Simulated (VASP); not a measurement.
# Al15ZnN15 (a cell with a defect) in VASP: settings compared

Aim: see how the results for Al15ZnN15 (a cell with a defect) move with the level of theory and the settings. Levels: PBE, LDA. Tasks: single point.

Program: VASP 6.6.1. These are calculated values, not measurements. Logs are shortened: lines on timing, memory, paths and dates and some standing lists are left out, and cuts for length are marked.

**1. The cell of the first run**

The cell holds a defect, 31 atoms: a = 6.260 Å, b = 6.260 Å, c = 10.035 Å, α = 90.00°, β = 90.00°, γ = 120.00°.

**2. Single point, PBE**

INCAR

```
PREC = Accurate
ENCUT = 520
EDIFF = 1E-6
ISMEAR = -1
SIGMA = 0.01
LREAL = Auto
LASPH = True
NELM = 120
ALGO = Normal
ISIF = 2
LWAVE = False
LCHARG = False
GGA = PE
NELECT = 130.0
NBANDS = 87
GGA_COMPAT = False
```

KPOINTS

```
Automatic mesh
0
Gamma
  1 1 1
  0.25 0.25 0.25
```

POSCAR

```
Al15ZnN15
1.0
    6.2595139100      0.0000000600      0.0000000000
   -3.1297570100      5.4208980300      0.0000000000
    0.0000000000      0.0000000000     10.0348065900
Al Zn N
15 1 15
Direct
    0.3334689688      0.1687736930      0.1977831842
    0.3531558114      0.1464310847      0.7545861430
    0.1681439818      0.3337644390      0.9981496813
    0.3339566268      0.6795879501      0.2489657352
    0.1347801760      0.8156567357      0.5161700879
    0.3503292179      0.6451930952      0.7469981542
    0.1669854263      0.8205319424      0.9942422817
    0.8232001162      0.1682023800      0.2487865588
    0.6885750802      0.3663937133      0.5155783476
    0.8555379997      0.1494892441      0.7462815484
    0.6811306027      0.3340730538      0.9941920565
    0.8291009084      0.6723952249      0.2475702922
    0.6534545169      0.8470793834      0.5012608818
    0.8411670536      0.6583833398      0.7568385033
    0.6717111734      0.8303000600      1.0008094237
    0.1299128626      0.3733112080      0.4910691557
    0.1650592681      0.3380159486      0.1948507908
    0.3377662481      0.1638390862      0.9455423894
    0.2003881672      0.2928778551      0.6647417606
    0.3330004250      0.7201229314      0.4347473926
    0.1599839970      0.8306437357      0.1857754789
    0.3387547051      0.6602492723      0.9361889455
    0.1760024264      0.8099193095      0.6968201068
    0.7827995522      0.1676004507      0.4344131559
    0.6712855091      0.3414137195      0.1856916706
    0.8417894005      0.1629207826      0.9356866937
    0.6894566552      0.3235450933      0.6963194494
    0.8197937464      0.6808143098      0.4401740044
    0.6653650809      0.8368633638      0.1896051491
    0.8358539067      0.6650986478      0.9409129030
    0.6795390608      0.8192563178      0.6866590739
```

Potentials or basis: VASP PAW PBE potentials, release 64 (Al, Zn, N).

Launch:

```sh
cat potpaw_PBE.64/Al/POTCAR potpaw_PBE.64/Zn/POTCAR potpaw_PBE.64/N/POTCAR > POTCAR
mpirun -np 1 vasp_std > vasp.out
```

OUTCAR:

```text
PREC = Accurate
   ENCUT = 520
   EDIFF = 1E-6
   ISMEAR = -1
   LREAL = Auto
   LASPH = True
   NELM = 120
   ISIF = 2
   GGA = PE
   NELECT = 130.0

 ion  position               nearest neighbor table
   1  0.333  0.169  0.198-  17 1.83  25 1.84  21 1.84  18 2.53   3 2.69  11 2.78   7 2.78   4 3.11
                             8 3.11  12 3.17  12 3.17   8 3.23   4 3.24
   2  0.353  0.146  0.755-  19 1.86  23 1.91  27 1.92  18 1.92   7 2.99  11 2.99   5 3.01   9 3.03
                            10 3.13   6 3.13   6 3.13  14 3.13  14 3.13  10 3.14   3 3.17
   3  0.168  0.334  0.998-  22 1.88  26 1.88  18 1.91  17 1.97   1 2.69   6 3.04  10 3.05  11 3.05
                             7 3.05  15 3.13  15 3.13   8 3.13   4 3.14   2 3.17   7 3.21  11 3.21
   4  0.334  0.680  0.249-  21 1.87  20 1.88  29 1.89  17 1.93  16 2.96   7 3.05   8 3.06  13 3.07
                            15 3.09   1 3.11  12 3.12  12 3.14   3 3.14   8 3.20   1 3.24   5 3.25
   5  0.135  0.816  0.516-  20 1.82  23 1.83  28 1.88  16 2.77   9 2.80  14 2.89   2 3.01  13 3.12
                             6 3.12  13 3.16  12 3.16   4 3.25
   6  0.350  0.645  0.747-  31 1.89  22 1.90  23 1.91  19 2.09  13 2.98  16 3.01  14 3.03   3 3.04
                            15 3.09  10 3.10   5 3.12   2 3.13   2 3.13   7 3.15  10 3.16  14 3.23
   7  0.167  0.821  0.994-  30 1.87  22 1.89  18 1.92  21 1.92   1 2.78  14 2.97   2 2.99  11 3.04
                             3 3.05   4 3.05  15 3.13  15 3.13  12 3.14   6 3.15   3 3.21  11 3.22
   8  0.823  0.168  0.249-  25 1.87  24 1.88  29 1.89  17 1.93  16 2.96  11 3.05   4 3.06  13 3.07
                            15 3.09   1 3.11  12 3.12   3 3.13  12 3.14   4 3.20   1 3.23   9 3.23
   9  0.689  0.366  0.516-  24 1.81  27 1.83  28 1.87  16 2.75   5 2.80  14 2.89   2 3.03  10 3.12
                            13 3.13  13 3.15  12 3.16   8 3.23
  10  0.856  0.149  0.746-  31 1.89  26 1.91  27 1.91  19 2.05  13 2.97  16 3.01  14 3.03   3 3.05
                            15 3.09   6 3.10   9 3.12   2 3.13   2 3.14  11 3.16   6 3.16  14 3.23
  11  0.681  0.334  0.994-  30 1.87  26 1.89  25 1.92  18 1.92   1 2.78  14 2.96   2 2.99   7 3.04
                             3 3.05   8 3.05  15 3.13  15 3.14  12 3.14  10 3.16   3 3.21   7 3.22
  12  0.829  0.672  0.248-  29 1.87  21 1.90  25 1.90  28 1.94  15 3.01   4 3.12   8 3.12   7 3.14
                             8 3.14  11 3.14   4 3.14   9 3.16   5 3.16   1 3.17   1 3.17  13 3.18
  13  0.653  0.847  0.501-  24 1.87  20 1.87  31 1.88  28 1.90  10 2.97   6 2.98   4 3.07   8 3.07
                             5 3.12   9 3.13  16 3.13   9 3.15  16 3.15   5 3.16  12 3.18  14 3.28
  14  0.841  0.658  0.757-  30 1.85  31 1.88  23 1.92  27 1.92   9 2.89   5 2.89  11 2.96   7 2.97
                            10 3.03   6 3.03  15 3.07   2 3.13   2 3.13   6 3.23  10 3.23  13 3.28
  15  0.672  0.830  0.001-  30 1.88  29 1.90  22 1.92  26 1.92  12 3.01  14 3.07  10 3.09   6 3.09
                             8 3.09   4 3.09  11 3.13   3 3.13   7 3.13   3 3.13   7 3.13  11 3.14
  16  0.130  0.373  0.491-  19 1.93  20 1.97  24 1.98   9 2.75   5 2.77   4 2.96   8 2.96   6 3.01
                            10 3.01  13 3.13  13 3.15
  17  0.165  0.338  0.195-   1 1.83   4 1.93   8 1.93   3 1.97
  18  0.338  0.164  0.946-   3 1.91   7 1.92  11 1.92   2 1.92   1 2.53
  19  0.200  0.293  0.665-   2 1.86  16 1.93  10 2.05   6 2.09
  20  0.333  0.720  0.435-   5 1.82  13 1.87   4 1.88  16 1.97
  21  0.160  0.831  0.186-   1 1.84   4 1.87  12 1.90   7 1.92
  22  0.339  0.660  0.936-   3 1.88   7 1.89   6 1.90  15 1.92
  23  0.176  0.810  0.697-   5 1.83   6 1.91   2 1.91  14 1.92
  24  0.783  0.168  0.434-   9 1.81  13 1.87   8 1.88  16 1.98
  25  0.671  0.341  0.186-   1 1.84   8 1.87  12 1.90  11 1.92
  26  0.842  0.163  0.936-   3 1.88  11 1.89  10 1.91  15 1.92
  27  0.689  0.324  0.696-   9 1.83  10 1.91   2 1.92  14 1.92
  28  0.820  0.681  0.440-   9 1.87   5 1.88  13 1.90  12 1.94
  29  0.665  0.837  0.190-  12 1.87   8 1.89   4 1.89  15 1.90
  30  0.836  0.665  0.941-  14 1.85  11 1.87   7 1.87  15 1.88
  31  0.680  0.819  0.687-  13 1.88  14 1.88   6 1.89  10 1.89

  LATTYP: Found a hexagonal cell.
 ALAT       =     6.2595139100
 C/A-ratio  =     1.6031287308

  Lattice vectors:

 A1 = (   6.2595139100,   0.0000000600,   0.0000000000)
 A2 = (  -3.1297570100,   5.4208980300,   0.0000000000)
 A3 = (   0.0000000000,   0.0000000000,  10.0348065900)

Analysis of symmetry for initial positions (statically):
=====================================================================
 Subroutine PRICEL returns:
 Original cell was already a primitive cell.

 Routine SETGRP: Setting up the symmetry group for a
 hexagonal supercell.

 Subroutine GETGRP returns: Found  1 space group operations
 (whereof  1 operations were pure point group operations)
 out of a pool of 24 trial point group operations.

The static configuration has the point symmetry C_1 .

Analysis of symmetry for dynamics (positions and initial velocities):
=====================================================================
 Subroutine PRICEL returns:
 Original cell was already a primitive cell.

 Routine SETGRP: Setting up the symmetry group for a
 hexagonal supercell.

 Subroutine GETGRP returns: Found  1 space group operations
 (whereof  1 operations were pure point group operations)
 out of a pool of 24 trial point group operations.

[... 84 lines left out ...]
                30          30
                31          31

----------------------------------------------------------------------------------------

 KPOINTS: Automatic mesh

Automatic generation of k-mesh.
 Grid dimensions read from file:
 generate k-points for:    1    1    1

 Generating k-lattice:

  Cartesian coordinates                     Fractional coordinates (reciprocal lattice)
     0.159756813  0.092235641  0.000000000     1.000000000  0.000000000  0.000000000
    -0.000000002  0.184471279  0.000000000     0.000000000  1.000000000  0.000000000
     0.000000000  0.000000000  0.099653141     0.000000000  0.000000000  1.000000000

  Length of vectors
     0.184471279  0.184471279  0.099653141

  Shift w.r.t. Gamma in fractional coordinates (k-lattice)
     0.250000000  0.250000000  0.250000000

 Subroutine IBZKPT returns following result:
 ===========================================

 Found      6 irreducible k-points:

 Following reciprocal coordinates:
            Coordinates               Weight
  0.250000  0.250000  0.250000      2.000000
 -0.250000  0.500000  0.250000      2.000000
  0.500000  0.250000  0.250000      2.000000
 -0.250000 -0.250000  0.250000      2.000000
  0.250000  0.500000  0.250000      2.000000
  0.500000 -0.250000  0.250000      2.000000
   k-points           NKPTS =      6   k-points in BZ     NKDIM =      6   number of bands    NBANDS=     87
   number of dos      NEDOS =    301   number of ions     NIONS =     31
   total plane-waves  NPLWV = 184320
   dimension x,y,z NGX =    48 NGY =   48 NGZ =   80
   dimension x,y,z NGXF=    96 NGYF=   96 NGZF=  160
   ions per type =              15   1  15
   NGX,Y,Z   is equivalent  to a cutoff of  12.75, 12.75, 13.25 a.u.
   NGXF,Y,Z  is equivalent  to a cutoff of  25.50, 25.50, 26.51 a.u.
 SYSTEM =  unknown system
   PREC   = accura    normal or accurate (medium, high low for compatibility)
   ISTART =      0    job   : 0-new  1-cont  2-samecut
   ICHARG =      2    charge: 1-file 2-atom 10-const
   ISPIN  =      1    spin polarized calculation?
   LNONCOLLINEAR =      F non collinear calculations
   LSORBIT =      F    spin-orbit coupling
   LASPH  =      T    aspherical Exc in radial PAW
   ENCUT  =  520.0 eV  38.22 Ry    6.18 a.u.  11.64 11.64 18.66*2*pi/ulx,y,z
   NELM   =    120;   NELMIN=  2; NELMDL= -5     # of ELM steps
   EDIFF  = 0.1E-05   stopping-criterion for ELM
   LREAL  =      T    real-space projection
   EDIFFG = 0.1E-04   stopping-criterion for IOM
   NSW    =      0    number of steps for IOM
   IBRION =     -1    ionic relax: 0-MD 1-quasi-New 2-CG
   NFREE  =      0    steps in history (QN), initial steepest desc. (CG)
   ISIF   =      2    stress and relaxation
   ISYM   =      2    0-nonsym 1-usesym 2-fastsym
   POTIM  = 0.5000    time-step for ionic-motion
   TEBEG  =    0.0;   TEEND  =   0.0 temperature during run
   PSTRESS=    0.0 pullay stress
   NELECT =     130.0000    total number of electrons
   NUPDOWN=      -1.0000    fix difference up-down
   EMIN   =  10.00;   EMAX   =-10.00  energy-range for DOS
   EFERMI =   0.00;   METHOD = LEGACY
   ISMEAR =    -1;   SIGMA  =   0.01  broadening in eV -4-tet -1-fermi 0-gaus
   EFERMI_NEDOS =   21; number of points for ismear=-14 and -15
   IALGO  =     38    algorithm
   IMIX   =      4    mixing-type and parameters
     AMIX     =   0.40;   BMIX     =  1.00
     AMIX_MAG =   1.60;   BMIX_MAG =  1.00
  volume/ion in A,a.u.               =      10.98        74.12
  Fermi-wavevector in a.u.,A,eV,Ry     =   1.187633  2.244301 19.190645  1.410473
  Thomas-Fermi vector in A             =   2.323780
   LORBIT       =      0    0 simple, 1 ext, 2 COOP (PROOUT), +10 PAW based schemes
   GGA     = PE    functional components
   LHFCALC =     F    Hartree Fock is set to
   AEXX    =    0.0000 exact exchange contribution
   IVDW    =     0    specifies the selected vdW correction
   LEPSILON=     F    determine dielectric tensor
   LRPA    =     F    only Hartree local field effects (RPA)
 non-spin polarized calculation
  energy-cutoff  :      520.00
  volume of cell :      340.50
 maximum number of plane-waves:      9148
 NGX is ok and might be reduce to    48
   NGX = 23   NGY = 23   NGZ = 37

 number of electron     129.9999991 magnetization

 Free energy of the ion-electron system (eV)
  ---------------------------------------------------
  ext. energy  EPLUGINS =         0.00000000
  ---------------------------------------------------
  free energy    TOTEN  =      -235.90818862 eV

  energy without entropy =     -235.90818862  energy(sigma->0) =     -235.90818862

 E-fermi :   5.6930     XC(G=0): -10.6590

 val. band max:        5.4267670864   @ k =   0.5000   0.2500   0.2500
 cond. band min:       7.5237599180   @ k =   0.5000  -0.2500   0.2500
 fundamental gap:      2.0969928316
 Fermi energy:         5.6930245042

 k-point     1 :       0.2500    0.2500    0.2500
  band No.  band energies     occupation
      1      -8.9471      2.00000
      2      -8.5895      2.00000
      3      -8.3780      2.00000
      4      -8.1691      2.00000
      5      -8.0637      2.00000
      6      -7.8800      2.00000
[... 469 lines left out ...]
     76      12.2236      0.00000
     77      12.3043      0.00000
 [bands above 77 left out]

------------------------ aborting loop because EDIFF is reached ----------------------------------------

  FORCE on cell =-STRESS in cart. coord.  units (eV):
  Direction    XX          YY          ZZ          XY          YZ          ZX
  --------------------------------------------------------------------------------------
  -------------------------------------------------------------------------------------
  Total      -16.5140601    -15.9442896     -8.0430946      0.8648756     -3.6448095      5.8512417
  in kB      -77.7040378    -75.0230818    -37.8453830      4.0695217    -17.1500170     27.5320001
  external PRESSURE =     -63.5241675 kB  Pullay stress =       0.0000000 kB

 VOLUME and BASIS-vectors are now :
 -----------------------------------------------------------------------------
  energy-cutoff  :      520.00
  volume of cell :      340.50
      direct lattice vectors                 reciprocal lattice vectors
     6.259513910  0.000000060  0.000000000     0.159756813  0.092235641  0.000000000
    -3.129757010  5.420898030  0.000000000    -0.000000002  0.184471279  0.000000000
     0.000000000  0.000000000 10.034806590     0.000000000  0.000000000  0.099653141

 POSITION                                       TOTAL-FORCE (eV/Angst)
 -----------------------------------------------------------------------------------
      1.55913      0.91490      1.98472         0.176874     -0.129828     -0.187406
      1.75229      0.79379      7.57213        -0.042037      0.054495      0.087934
      0.00790      1.80930     10.01624        -0.183200      0.101995     -0.101186
     -0.03654      3.68398      2.49832         0.141434     -0.084285     -0.110484
     -1.70915      4.42159      5.17967         0.227947     -0.457272     -0.051546
      0.17359      3.49753      7.49598         0.070800     -0.424594     -0.163376
[... 23 lines left out ...]
      3.15044      3.60543      9.44188         0.179555     -0.094273     -0.037752
      1.68951      4.44110      6.89049        -0.271029      0.152289      0.091293
 -----------------------------------------------------------------------------------
    total drift:                               -0.002687      0.001121      0.008422

  FREE ENERGIE OF THE ION-ELECTRON SYSTEM (eV)
  ---------------------------------------------------
  free  energy   TOTEN  =      -235.9081886176 eV

  energy  without entropy=     -235.9081886176  energy(sigma->0) =     -235.90818862
```

It took 7.9 min on 1 thread of Intel Xeon 8481C, shared host; peak memory 0.48 GiB.

Results:

| Quantity | Value |
| --- | --- |
| Free energy | -235.9082 eV |
| Largest force | 2.426 eV/Å |

Forces on the atoms (eV/Å):
```
Al   0.177 -0.130 -0.187
Al  -0.042  0.054  0.088
Al  -0.183  0.102 -0.101
Al   0.141 -0.084 -0.110
Al   0.228 -0.457 -0.052
Al   0.071 -0.425 -0.163
Al  -0.057  0.033 -0.007
Al   0.152 -0.089 -0.100
Al   0.448  0.008 -0.022
Al   0.309  0.110 -0.115
Al  -0.068  0.033 -0.021
Al   0.109 -0.057 -0.139
Al  -0.008  0.012  0.062
Al   0.006 -0.011 -0.042
Al  -0.197  0.101 -0.121
Zn   0.291 -0.180  0.050
N   -0.220  0.096  0.025
N    0.211 -0.128  0.111
N   -1.327  0.937  1.803
N    0.246 -0.382 -0.170
N   -0.100  0.138  0.002
N    0.145 -0.092 -0.006
N   -0.206  0.346 -0.212
N    0.449  0.000 -0.148
N   -0.148  0.045  0.012
N    0.143 -0.087  0.022
N   -0.412 -0.012 -0.199
N    0.085 -0.018 -0.180
N   -0.155  0.079 -0.131
N    0.180 -0.094 -0.038
N   -0.271  0.152  0.091
```

Caveat: the k points lie up to 0.58 Å⁻¹ apart; the cell carries a net charge on a neutralising background, which shifts energy and pressure; the cell is charged against a uniform background, so pressure and absolute levels hang on convention.

[end of part 1 of 2]
